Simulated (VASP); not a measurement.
# MgS (Fm-3m) in VASP: settings compared

MgS is run at these levels: PBE, LDA; tasks: single point.

Everything below comes from runs of VASP 6.6.1. Logs are shortened: lines on timing, memory, paths and dates and some standing lists are left out, and cuts for length are marked.

## 1. The cell of the first run

It takes space group Fm-3m (No. 225, cubic). The conventional cell has a = 5.203 Å, b = 5.203 Å, c = 5.203 Å, α = 90.00°, β = 90.00°, γ = 90.00°. Mg (site symmetry m-3m) has 6 S at 2.60 Å within 3.4 Å. S (site symmetry m-3m) has 6 Mg at 2.60 Å within 3.4 Å.

## 2. Single point, PBE

Contents of INCAR:

```
PREC = Accurate ; ENCUT = 600
EDIFF = 1E-6 ; ISMEAR = 0
SIGMA = 0.01 ; LREAL = False
LASPH = True ; NELM = 120
ALGO = Normal ; ISIF = 2
LWAVE = False ; LCHARG = False
GGA = PE ; NBANDS = 11
GGA_COMPAT = False
```

Contents of KPOINTS:

```
regular mesh
0
Gamma
  4 4 4
```

Contents of POSCAR:

```
MgS
1.0
    0.0000000000      2.6015179370      2.6015179370
    2.6015179370      0.0000000000      2.6015179370
    2.6015179370      2.6015179370      0.0000000000
Mg S
1 1
Direct
    0.0000000000      0.0000000000      0.0000000000
    0.5000000000      0.5000000000      0.5000000000
```

Potentials or basis: VASP PAW PBE potentials, release 64 (Mg, S).

The run is started by

```bash
cat potpaw_PBE.64/Mg/POTCAR potpaw_PBE.64/S/POTCAR > POTCAR
mpirun -np 1 vasp_std > vasp.out
```

OUTCAR:

```text
PREC = Accurate
   ENCUT = 600
   EDIFF = 1E-6
   ISMEAR = 0
   LREAL = False
   LASPH = True
   NELM = 120
   ISIF = 2
   GGA = PE

 ion  position               nearest neighbor table
   1  0.000  0.000  0.000-   2 2.60   2 2.60   2 2.60   2 2.60   2 2.60   2 2.60
   2  0.500  0.500  0.500-   1 2.60   1 2.60   1 2.60   1 2.60   1 2.60   1 2.60

  LATTYP: Found a face centered cubic cell.
 ALAT       =     5.2030358740

  Lattice vectors:

 A1 = (   0.0000000000,   2.6015179370,   2.6015179370)
 A2 = (   2.6015179370,   0.0000000000,   2.6015179370)
 A3 = (   2.6015179370,   2.6015179370,   0.0000000000)

Analysis of symmetry for initial positions (statically):
=====================================================================
 Subroutine PRICEL returns:
 Original cell was already a primitive cell.

 Routine SETGRP: Setting up the symmetry group for a
 face centered cubic supercell.

 Subroutine GETGRP returns: Found 48 space group operations
 (whereof 48 operations were pure point group operations)
 out of a pool of 48 trial point group operations.

The static configuration has the point symmetry O_h .

Analysis of symmetry for dynamics (positions and initial velocities):
=====================================================================
 Subroutine PRICEL returns:
 Original cell was already a primitive cell.

 Routine SETGRP: Setting up the symmetry group for a
 face centered cubic supercell.

 Subroutine GETGRP returns: Found 48 space group operations
 (whereof 48 operations were pure point group operations)
 out of a pool of 48 trial point group operations.

The dynamic configuration has the point symmetry O_h .

 Subroutine INISYM returns: Found 48 space group operations
 (whereof 48 operations are pure point group operations),
 and found     1 'primitive' translations

----------------------------------------------------------------------------------------

                                     Primitive cell

  volume of cell :      35.2136

  direct lattice vectors                    reciprocal lattice vectors
     0.000000000  2.601517937  2.601517937    -0.192195484  0.192195484  0.192195484
     2.601517937  0.000000000  2.601517937     0.192195484 -0.192195484  0.192195484
     2.601517937  2.601517937  0.000000000     0.192195484  0.192195484 -0.192195484

  length of vectors
     3.679101949  3.679101949  3.679101949     0.332892344  0.332892344  0.332892344

  position of ions in fractional coordinates (direct lattice)
     0.000000000  0.000000000  0.000000000
     0.500000000  0.500000000  0.500000000

  ion indices of the primitive-cell ions
   primitive index   ion index
                 1           1
                 2           2

----------------------------------------------------------------------------------------

 KPOINTS: regular mesh

Automatic generation of k-mesh.
 Grid dimensions read from file:
 generate k-points for:    4    4    4

 Generating k-lattice:

  Cartesian coordinates                     Fractional coordinates (reciprocal lattice)
    -0.048048871  0.048048871  0.048048871     0.250000000  0.000000000  0.000000000
     0.048048871 -0.048048871  0.048048871     0.000000000  0.250000000  0.000000000
     0.048048871  0.048048871 -0.048048871     0.000000000  0.000000000  0.250000000

  Length of vectors
     0.083223086  0.083223086  0.083223086

  Shift w.r.t. Gamma in fractional coordinates (k-lattice)
     0.000000000  0.000000000  0.000000000

 Subroutine IBZKPT returns following result:
 ===========================================

 Found      8 irreducible k-points:

 Following reciprocal coordinates:
            Coordinates               Weight
  0.000000  0.000000  0.000000      1.000000
  0.250000  0.000000  0.000000      8.000000
  0.500000  0.000000  0.000000      4.000000
  0.250000  0.250000  0.000000      6.000000
  0.500000  0.250000  0.000000     24.000000
 -0.250000  0.250000  0.000000     12.000000
  0.500000  0.500000  0.000000      3.000000
 -0.250000  0.500000  0.250000      6.000000
   k-points           NKPTS =      8   k-points in BZ     NKDIM =      8   number of bands    NBANDS=     11
   number of dos      NEDOS =    301   number of ions     NIONS =      2
   total plane-waves  NPLWV =  27000
   dimension x,y,z NGX =    30 NGY =   30 NGZ =   30
   dimension x,y,z NGXF=    60 NGYF=   60 NGZF=   60
   ions per type =               1   1
   NGX,Y,Z   is equivalent  to a cutoff of  13.56, 13.56, 13.56 a.u.
   NGXF,Y,Z  is equivalent  to a cutoff of  27.11, 27.11, 27.11 a.u.
 SYSTEM =  unknown system
   PREC   = accura    normal or accurate (medium, high low for compatibility)
   ISTART =      0    job   : 0-new  1-cont  2-samecut
   ICHARG =      2    charge: 1-file 2-atom 10-const
   ISPIN  =      1    spin polarized calculation?
   LNONCOLLINEAR =      F non collinear calculations
   LSORBIT =      F    spin-orbit coupling
   LASPH  =      T    aspherical Exc in radial PAW
   ENCUT  =  600.0 eV  44.10 Ry    6.64 a.u.   7.35  7.35  7.35*2*pi/ulx,y,z
   NELM   =    120;   NELMIN=  2; NELMDL= -5     # of ELM steps
   EDIFF  = 0.1E-05   stopping-criterion for ELM
   LREAL  =      F    real-space projection
   EDIFFG = 0.1E-04   stopping-criterion for IOM
   NSW    =      0    number of steps for IOM
   IBRION =     -1    ionic relax: 0-MD 1-quasi-New 2-CG
   NFREE  =      0    steps in history (QN), initial steepest desc. (CG)
   ISIF   =      2    stress and relaxation
   ISYM   =      2    0-nonsym 1-usesym 2-fastsym
   POTIM  = 0.5000    time-step for ionic-motion
   TEBEG  =    0.0;   TEEND  =   0.0 temperature during run
   PSTRESS=    0.0 pullay stress
   NELECT =       8.0000    total number of electrons
   NUPDOWN=      -1.0000    fix difference up-down
   EMIN   =  10.00;   EMAX   =-10.00  energy-range for DOS
   EFERMI =   0.00;   METHOD = LEGACY
   ISMEAR =     0;   SIGMA  =   0.01  broadening in eV -4-tet -1-fermi 0-gaus
   EFERMI_NEDOS =   21; number of points for ismear=-14 and -15
   IALGO  =     38    algorithm
   IMIX   =      4    mixing-type and parameters
     AMIX     =   0.40;   BMIX     =  1.00
     AMIX_MAG =   1.60;   BMIX_MAG =  1.00
  volume/ion in A,a.u.               =      17.61       118.82
  Fermi-wavevector in a.u.,A,eV,Ry     =   0.998929  1.887702 13.576701  0.997859
  Thomas-Fermi vector in A             =   2.131185
   LORBIT       =      0    0 simple, 1 ext, 2 COOP (PROOUT), +10 PAW based schemes
   GGA     = PE    functional components
   LHFCALC =     F    Hartree Fock is set to
   AEXX    =    0.0000 exact exchange contribution
   IVDW    =     0    specifies the selected vdW correction
   LEPSILON=     F    determine dielectric tensor
   LRPA    =     F    only Hartree local field effects (RPA)
 non-spin polarized calculation
 Gauss-broadening in eV      SIGMA  =   0.01
  energy-cutoff  :      600.00
  volume of cell :       35.21
 maximum number of plane-waves:      1211
 NGX is ok and might be reduce to    30
   NGX = 15   NGY = 15   NGZ = 15

 number of electron       7.9999999 magnetization

 Free energy of the ion-electron system (eV)
  ---------------------------------------------------
  ext. energy  EPLUGINS =         0.00000000
  ---------------------------------------------------
  free energy    TOTEN  =        -8.45430046 eV

  energy without entropy =       -8.45430046  energy(sigma->0) =       -8.45430046

 E-fermi :   3.8858     XC(G=0):  -9.6807

 val. band max:        3.7549582932   @ k =   0.0000   0.0000   0.0000
 cond. band min:       6.5055971998   @ k =   0.5000   0.5000   0.0000
 fundamental gap:      2.7506389066
 Fermi energy:         3.8857936535

 k-point     1 :       0.0000    0.0000    0.0000
  band No.  band energies     occupation
      1      -8.9138      2.00000
      2       3.7550      2.00000
      3       3.7550      2.00000
      4       3.7550      2.00000
      5       7.4550      0.00000
      6      11.6906      0.00000
      7      11.6906      0.00000
      8      11.6906      0.00000
      9      14.0870      0.00000
     10      14.0870      0.00000
     11      16.2760      0.00000

 k-point     2 :       0.2500    0.0000    0.0000
  band No.  band energies     occupation
      1      -8.3526      2.00000
      2       0.9405      2.00000
      3       3.4328      2.00000
      4       3.4328      2.00000
      5       8.7019      0.00000
      6      11.5547      0.00000
      7      11.5547      0.00000
      8      12.0491      0.00000
      9      14.0281      0.00000
     10      14.0281      0.00000
     11      15.6205      0.00000

 k-point     3 :       0.5000    0.0000    0.0000
  band No.  band energies     occupation
      1      -7.6034      2.00000
      2      -1.0874      2.00000
      3       3.1641      2.00000
      4       3.1641      2.00000
      5       8.2883      0.00000
      6      10.6405      0.00000
      7      10.6405      0.00000
      8      13.8524      0.00000
      9      15.8985      0.00000
     10      18.1305      0.00000
     11      18.1305      0.00000

 k-point     4 :       0.2500    0.2500    0.0000
  band No.  band energies     occupation
      1      -8.1762      2.00000
      2       1.1999      2.00000
      3       2.7821      2.00000
      4       2.7821      2.00000
      5       8.7393      0.00000
      6       9.3644      0.00000
      7      11.9663      0.00000
      8      13.9357      0.00000
      9      13.9357      0.00000
     10      15.0790      0.00000
     11      19.0813      0.00000

 k-point     5 :       0.5000    0.2500    0.0000
  band No.  band energies     occupation
      1      -7.4381      2.00000
      2      -0.2962      2.00000
      3       1.5432      2.00000
      4       2.5476      2.00000
      5       8.1396      0.00000
      6      10.4880      0.00000
      7      12.5572      0.00000
      8      12.7141      0.00000
      9      16.3878      0.00000
     10      18.3190      0.00000
     11      19.3159      0.00000

 k-point     6 :      -0.2500    0.2500    0.0000
  band No.  band energies     occupation
      1      -7.6780      2.00000
      2       0.0487      2.00000
      3       1.4171      2.00000
      4       3.1241      2.00000
      5       9.4170      0.00000
      6      11.3296      0.00000
      7      11.6368      0.00000
      8      11.6953      0.00000
      9      14.2751      0.00000
     10      17.9379      0.00000
     11      18.9648      0.00000

 k-point     7 :       0.5000    0.5000    0.0000
  band No.  band energies     occupation
      1      -7.2307      2.00000
      2      -0.4490      2.00000
      3       2.0672      2.00000
      4       2.0672      2.00000
      5       6.5056      0.00000
      6       8.1315      0.00000
      7      15.7583      0.00000
      8      16.5590      0.00000
      9      17.1131      0.00000
     10      17.1131      0.00000
     11      19.5852      0.00000

 k-point     8 :      -0.2500    0.5000    0.2500
  band No.  band energies     occupation
      1      -7.1855      2.00000
      2       0.5180      2.00000
      3       0.5180      2.00000
      4       1.3877      2.00000
      5       8.9875      0.00000
      6      11.7022      0.00000
      7      11.7022      0.00000
      8      11.8035      0.00000
      9      18.0790      0.00000
     10      18.0790      0.00000
     11      19.4495      0.00000

------------------------ aborting loop because EDIFF is reached ----------------------------------------

  FORCE on cell =-STRESS in cart. coord.  units (eV):
  Direction    XX          YY          ZZ          XY          YZ          ZX
  --------------------------------------------------------------------------------------
  -------------------------------------------------------------------------------------
  Total        0.2791166      0.2791166      0.2791166     -0.0000000      0.0000000     -0.0000000
  in kB       12.6994734     12.6994734     12.6994734     -0.0000000      0.0000000     -0.0000000
  external PRESSURE =      12.6994734 kB  Pullay stress =       0.0000000 kB

 VOLUME and BASIS-vectors are now :
 -----------------------------------------------------------------------------
  energy-cutoff  :      600.00
  volume of cell :       35.21
      direct lattice vectors                 reciprocal lattice vectors
     0.000000000  2.601517937  2.601517937    -0.192195484  0.192195484  0.192195484
     2.601517937  0.000000000  2.601517937     0.192195484 -0.192195484  0.192195484
     2.601517937  2.601517937  0.000000000     0.192195484  0.192195484 -0.192195484

 POSITION                                       TOTAL-FORCE (eV/Angst)
 -----------------------------------------------------------------------------------
      0.00000      0.00000      0.00000         0.000000     -0.000000      0.000000
      2.60152      2.60152      2.60152        -0.000000      0.000000     -0.000000
 -----------------------------------------------------------------------------------
    total drift:                               -0.000000     -0.000000      0.000000

  FREE ENERGIE OF THE ION-ELECTRON SYSTEM (eV)
  ---------------------------------------------------
  free  energy   TOTEN  =        -8.4543004557 eV

  energy  without entropy=       -8.4543004557  energy(sigma->0) =       -8.45430046
```

It took 12 s on 1 thread of Intel Xeon 8259CL, shared host; peak memory 0.16 GiB.

Results:

```
Free energy            : -8.4543 eV
Pressure               : 1.3 GPa
Band gap on the k mesh : 2.75 eV, indirect (least direct gap 3.70 eV)
```

Caveat: the k points lie up to 0.52 Å⁻¹ apart. A k mesh can miss the band edges.

(Part 1 of 2 ends here.)
